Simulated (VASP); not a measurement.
# TiB in VASP: a series of runs

TiB is run at these levels: LDA; tasks: electric field gradients.

Everything below comes from runs of VASP 6.6.1. Logs are shortened: lines on timing, memory, paths and dates and some standing lists are left out, and cuts for length are marked.

## (1) The cell of the first run

Symmetry: I-4m2, No. 119, tetragonal system. Conventional cell: a = 2.912 Å, b = 2.912 Å, c = 4.202 Å, α = 90.00°, β = 90.00°, γ = 90.00°. Within 2.4 Å of Ti (site symmetry -4m2) lie 4 B at 1.80 Å. B (site symmetry -4m2) has 4 Ti at 1.80 Å within 2.4 Å.

## (2) Electric field gradients, LDA (equal xx and yy strain of -2 %)

INCAR reads:

```
SYSTEM = TiB
ALGO = Normal
EDIFF = 1E-8
ENCUT = 420
GGA = CA
GGA_COMPAT = .False.
ISIF = 2
ISMEAR = -1
LASPH = .True.
LCHARG = .False.
LEFG = .True.
LREAL = .False.
LWAVE = .False.
NBANDS = 14
NELM = 120
PREC = Accurate
SIGMA = 0.05
```

KPOINTS reads:

```
k-points
0
Gamma
  13 13 13
  0 0 0
```

POSCAR reads:

```
TiB
1.0
    0.0000000000      2.0589800000      2.1010000000
    2.0589800000      0.0000000000      2.1010000000
    2.0589800000      2.0589800000      0.0000000000
Ti B
1 1
Direct
    0.7500000000      0.7500000000      0.7500000000
    0.0000000000      0.0000000000      0.0000000000
```

Potentials or basis: VASP PAW LDA potentials, release 64 (Ti_sv, B).

Launch:

```sh
cat potpaw_LDA.64/Ti_sv/POTCAR potpaw_LDA.64/B/POTCAR > POTCAR
mpirun -np 1 vasp_std > vasp.out
```

OUTCAR:

```text
SYSTEM = TiB
   EDIFF = 1E-8
   ENCUT = 420
   GGA = CA
   ISIF = 2
   ISMEAR = -1
   LASPH = .True.
   LREAL = .False.
   NELM = 120
   PREC = Accurate

 ion  position               nearest neighbor table
   1  0.750  0.750  0.750-   2 1.80   2 1.80   2 1.80   2 1.80
   2  0.000  0.000  0.000-   1 1.80   1 1.80   1 1.80   1 1.80

  LATTYP: Found a body centered tetragonal cell.
 ALAT       =     2.9118374407
 C/A-ratio  =     1.4430750636

  Lattice vectors:

 A1 = (  -2.0589800000,   0.0000000000,   2.1010000000)
 A2 = (   2.0589800000,   0.0000000000,   2.1010000000)
 A3 = (   0.0000000000,   2.0589800000,  -2.1010000000)

Analysis of symmetry for initial positions (statically):
=====================================================================
 Subroutine PRICEL returns:
 Original cell was already a primitive cell.

 Routine SETGRP: Setting up the symmetry group for a
 body centered tetragonal supercell.

 Subroutine GETGRP returns: Found  8 space group operations
 (whereof  8 operations were pure point group operations)
 out of a pool of 16 trial point group operations.

The static configuration has the point symmetry D_2d.

Analysis of symmetry for dynamics (positions and initial velocities):
=====================================================================
 Subroutine PRICEL returns:
 Original cell was already a primitive cell.

 Routine SETGRP: Setting up the symmetry group for a
 body centered tetragonal supercell.

 Subroutine GETGRP returns: Found  8 space group operations
 (whereof  8 operations were pure point group operations)
 out of a pool of 16 trial point group operations.

The dynamic configuration has the point symmetry D_2d.

 Subroutine INISYM returns: Found  8 space group operations
 (whereof  8 operations are pure point group operations),
 and found     1 'primitive' translations

----------------------------------------------------------------------------------------

                                     Primitive cell

  volume of cell :      17.8140

  direct lattice vectors                    reciprocal lattice vectors
     0.000000000  2.058980000  2.101000000    -0.242838687  0.242838687  0.237981913
     2.058980000  0.000000000  2.101000000     0.242838687 -0.242838687  0.237981913
     2.058980000  2.058980000  0.000000000     0.242838687  0.242838687 -0.237981913

  length of vectors
     2.941700128  2.941700128  2.911837441     0.417823703  0.417823703  0.417823703

  position of ions in fractional coordinates (direct lattice)
     0.750000000  0.750000000  0.750000000
     0.000000000  0.000000000  0.000000000

  ion indices of the primitive-cell ions
   primitive index   ion index
                 1           1
                 2           2

----------------------------------------------------------------------------------------

 KPOINTS: k-points

Automatic generation of k-mesh.
 Grid dimensions read from file:
 generate k-points for:   13   13   13

 Generating k-lattice:

  Cartesian coordinates                     Fractional coordinates (reciprocal lattice)
    -0.018679899  0.018679899  0.018306301     0.076923077  0.000000000  0.000000000
     0.018679899 -0.018679899  0.018306301     0.000000000  0.076923077  0.000000000
     0.018679899  0.018679899 -0.018306301    -0.000000000 -0.000000000  0.076923077

  Length of vectors
     0.032140285  0.032140285  0.032140285

  Shift w.r.t. Gamma in fractional coordinates (k-lattice)
     0.000000000  0.000000000  0.000000000

 Subroutine IBZKPT returns following result:
 ===========================================

 Found    196 irreducible k-points:

 Following reciprocal coordinates:
            Coordinates               Weight
  0.000000  0.000000  0.000000      1.000000
  0.076923  0.000000  0.000000      8.000000
  0.153846 -0.000000  0.000000      8.000000
  0.230769 -0.000000  0.000000      8.000000
  0.307692 -0.000000  0.000000      8.000000
  0.384615 -0.000000  0.000000      8.000000
[... 16 lines left out ...]
  0.384615  0.153846  0.000000      8.000000
  0.461538  0.153846  0.000000      8.000000
 [... further k-points ...]
   k-points           NKPTS =    196   k-points in BZ     NKDIM =    196   number of bands    NBANDS=     14
   number of dos      NEDOS =    301   number of ions     NIONS =      2
   total plane-waves  NPLWV =   8000
   dimension x,y,z NGX =    20 NGY =   20 NGZ =   20
   dimension x,y,z NGXF=    40 NGYF=   40 NGZF=   40
   ions per type =               1   1
   NGX,Y,Z   is equivalent  to a cutoff of  11.30, 11.30, 11.42 a.u.
   NGXF,Y,Z  is equivalent  to a cutoff of  22.61, 22.61, 22.84 a.u.
 SYSTEM =  TiB
   PREC   = accura    normal or accurate (medium, high low for compatibility)
   ISTART =      0    job   : 0-new  1-cont  2-samecut
   ICHARG =      2    charge: 1-file 2-atom 10-const
   ISPIN  =      1    spin polarized calculation?
   LNONCOLLINEAR =      F non collinear calculations
   LSORBIT =      F    spin-orbit coupling
   LASPH  =      T    aspherical Exc in radial PAW
   ENCUT  =  420.0 eV  30.87 Ry    5.56 a.u.   4.92  4.92  4.87*2*pi/ulx,y,z
   NELM   =    120;   NELMIN=  2; NELMDL= -5     # of ELM steps
   EDIFF  = 0.1E-07   stopping-criterion for ELM
   LREAL  =      F    real-space projection
   EDIFFG = 0.1E-06   stopping-criterion for IOM
   NSW    =      0    number of steps for IOM
   IBRION =     -1    ionic relax: 0-MD 1-quasi-New 2-CG
   NFREE  =      0    steps in history (QN), initial steepest desc. (CG)
   ISIF   =      2    stress and relaxation
   ISYM   =      2    0-nonsym 1-usesym 2-fastsym
   POTIM  = 0.5000    time-step for ionic-motion
   TEBEG  =    0.0;   TEEND  =   0.0 temperature during run
   PSTRESS=    0.0 pullay stress
   NELECT =      15.0000    total number of electrons
   NUPDOWN=      -1.0000    fix difference up-down
   EMIN   =  10.00;   EMAX   =-10.00  energy-range for DOS
   EFERMI =   0.00;   METHOD = LEGACY
   ISMEAR =    -1;   SIGMA  =   0.05  broadening in eV -4-tet -1-fermi 0-gaus
   EFERMI_NEDOS =   21; number of points for ismear=-14 and -15
   IALGO  =     38    algorithm
   IMIX   =      4    mixing-type and parameters
     AMIX     =   0.40;   BMIX     =  1.00
     AMIX_MAG =   1.60;   BMIX_MAG =  1.00
  volume/ion in A,a.u.               =       8.91        60.11
  Fermi-wavevector in a.u.,A,eV,Ry     =   1.545913  2.921353 32.515857  2.389848
  Thomas-Fermi vector in A             =   2.651224
   LORBIT       =      0    0 simple, 1 ext, 2 COOP (PROOUT), +10 PAW based schemes
   GGA     = CA    functional components
   LHFCALC =     F    Hartree Fock is set to
   AEXX    =    0.0000 exact exchange contribution
   IVDW    =     0    specifies the selected vdW correction
   LEPSILON=     F    determine dielectric tensor
   LRPA    =     F    only Hartree local field effects (RPA)
 non-spin polarized calculation
  energy-cutoff  :      420.00
  volume of cell :       17.81
 maximum number of plane-waves:       357
   NGX =  9   NGY =  9   NGZ =  9

 number of electron      15.0000007 magnetization

 Free energy of the ion-electron system (eV)
  ---------------------------------------------------
  ext. energy  EPLUGINS =         0.00000000
  ---------------------------------------------------
  free energy    TOTEN  =       -11.47993511 eV

  energy without entropy =      -11.47288882  energy(sigma->0) =      -11.47641197

 E-fermi :   9.6343     XC(G=0): -13.2092

 val. band max:        9.6342420565   @ k =  -0.0769   0.3846   0.3077
 cond. band min:       9.6360349982   @ k =   0.4615   0.3077   0.1538
 fundamental gap:      0.0017929417
 Fermi energy:         9.6342637340

 k-point     1 :       0.0000    0.0000    0.0000
  band No.  band energies     occupation
      1     -44.4665      2.00000
      2     -20.9196      2.00000
      3     -20.8956      2.00000
      4     -20.8956      2.00000
      5       0.7612      2.00000
      6       7.5615      2.00000
      7       7.6374      2.00000
      8       7.6374      2.00000
      9      12.8395      0.00000
     10      13.0906      0.00000
     11      22.4421      0.00000
     12      22.5315      0.00000
     13      22.8737      0.00000
     14      22.8737      0.00000
[... 377 lines left out ...]
      1     -44.3213      2.00000
      2     -21.6983      2.00000
      3     -21.1488      2.00000
      4     -21.0695      2.00000
      5       4.3696      2.00000
      6       6.8640      2.00000
      7       8.2845      2.00000
      8       8.9622      2.00000
      9      13.0975      0.00000
     10      14.0191      0.00000
     11      15.8834      0.00000
     12      19.6097      0.00000
     13      20.5649      0.00000
     14      23.6769      0.00000

 [... further k-points ...]

------------------------ aborting loop because EDIFF is reached ----------------------------------------

  FORCE on cell =-STRESS in cart. coord.  units (eV):
  Direction    XX          YY          ZZ          XY          YZ          ZX
  --------------------------------------------------------------------------------------
  -------------------------------------------------------------------------------------
  Total       13.4107701     13.4107701     13.9525459      0.0000000      0.0000000     -0.0000000
  in kB     1206.1574291   1206.1574291   1254.8844490      0.0000000      0.0000000     -0.0000000
  external PRESSURE =    1222.3997691 kB  Pullay stress =       0.0000000 kB

 VOLUME and BASIS-vectors are now :
 -----------------------------------------------------------------------------
  energy-cutoff  :      420.00
  volume of cell :       17.81
      direct lattice vectors                 reciprocal lattice vectors
     0.000000000  2.058980000  2.101000000    -0.242838687  0.242838687  0.237981913
     2.058980000  0.000000000  2.101000000     0.242838687 -0.242838687  0.237981913
     2.058980000  2.058980000  0.000000000     0.242838687  0.242838687 -0.237981913

 POSITION                                       TOTAL-FORCE (eV/Angst)
 -----------------------------------------------------------------------------------
      3.08847      3.08847      3.15150         0.000000      0.000000     -0.000000
      0.00000      0.00000      0.00000        -0.000000     -0.000000      0.000000
 -----------------------------------------------------------------------------------
    total drift:                                0.000001      0.000001      0.000002

  FREE ENERGIE OF THE ION-ELECTRON SYSTEM (eV)
  ---------------------------------------------------
  free  energy   TOTEN  =       -11.4799351103 eV

  energy  without entropy=      -11.4728888235  energy(sigma->0) =      -11.47641197

 Electric field gradients (V/A^2)
---------------------------------------------------------------------
 ion       V_xx      V_yy      V_zz      V_xy      V_xz      V_yz
---------------------------------------------------------------------
   1       2.034     2.034    -4.067     0.000    -0.001    -0.001
   2       0.038     0.038    -0.077    -0.000    -0.000    -0.000
---------------------------------------------------------------------

 Electric field gradients after diagonalization (V/A^2)
 (convention: |V_zz| > |V_xx| > |V_yy|)
----------------------------------------------------------------------
 ion       V_xx      V_yy      V_zz     asymmetry (V_yy - V_xx)/ V_zz
----------------------------------------------------------------------
   1       2.034     2.033    -4.067       0.000
   2       0.039     0.038    -0.077       0.010
----------------------------------------------------------------------

           NMR quadrupolar parameters

 Cq : quadrupolar parameter    Cq=e*Q*V_zz/h
 eta: asymmetry parameters     (V_yy - V_xx)/ V_zz
 Q  : nuclear electric quadrupole moment in mb (millibarn)
----------------------------------------------------------------------
 ion       Cq(MHz)       eta       Q (mb)
----------------------------------------------------------------------
   1      -0.010       0.000       1.000
   2      -0.000       0.010       1.000
----------------------------------------------------------------------
```

Wall time 39 s (1 thread of Intel Xeon 8481C, shared host); peak memory 0.15 GiB.

What came out:

* Free energy: -11.4799 eV
* Pressure: 122.2 GPa
* Band gap on the k mesh: zero (an odd number of electrons rules out a gap without spin polarisation)
* Largest electric field gradient by atom: Ti -4.1; B -0.1 V/Å²

Electric field gradients, principal values (V/Å²):
| atom | least | middle | greatest (by size) |
| --- | --- | --- | --- |
| 1 Ti | 2.033 | 2.034 | -4.067 |
| 2 B | 0.038 | 0.039 | -0.077 |

Caveat: the cell differs from its parent crystal (equal xx and yy strain of -2 %); the cell stands under pressure; without QUAD_EFG the Cq values of the log hold for a quadrupole moment of 1 mb, not for the nuclei; an odd number of electrons without spin polarisation forces a metal; a magnetic or distorted state may lie lower.

[end of part 1 of 2]
